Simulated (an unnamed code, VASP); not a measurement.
**One calculation of Mo, two programs**

```
Mo
1.0
     2.73551    0.00000    0.00000
    -1.36776    2.36902    0.00000
     0.00000    0.00000    2.59351
Mo
1
Direct
  0.00000 0.00000 0.50000
```

Change from the starting cell: strain +0.000 along x and y, +0.015 along z, atoms carried along.

Alike in both runs: task single point; functional r2SCAN; k mesh 18 × 18 × 18; occupations gaussian, width 0.15 eV; no spin polarisation.

|  | VASP | unnamed code |
| --- | --- | --- |
| version | VASP 6.6.1 | unnamed code |
| potentials or method | VASP PAW PBE potentials, release 64 (Mo_sv) | scalar-relativistic, plane waves, PAW |
| plane-wave cutoff (eV) | 520 | 500 |
| valence electrons in the cell | 14 | 14 |

VASP gave:

* gap on the k mesh at the Fermi level (eV): none
* pressure (GPa): -1.6
* traceless stress, the component that is largest in VASP (GPa): -6.91

Question: What did the unnamed code give for the same quantities?

Answer: gap on the k mesh at the Fermi level (eV): none; pressure (GPa): -2.5; traceless stress, the component that is largest in VASP (GPa): -6.95.

VASP's potentials were made for PBE, not for r2SCAN. A gap of «none» marks a metal or a gap that the smearing closes. The functional is the same, so the differences come from potentials, cutoffs and numerics.

Run times:

|  | VASP | unnamed code |
| --- | --- | --- |
| wall time | not given | 7.2 s |
| run on | 1 core | 1 thread |
| processor | Intel Xeon 6975P-C (Granite Rapids) | AMD EPYC 7R43 (Zen 3) |
| launch command | `mpirun -np 1 vasp_std > vasp.out` | `dft run input.yaml --threads 1 --pin off --max-ram 2560MiB --backend cpu --events-out ev --progress --plain --runs-dir out` |

Each time is that of a single run on a host shared with other jobs, which can slow it. A run may also have computed things that aren't shown. The unnamed code was a development build.
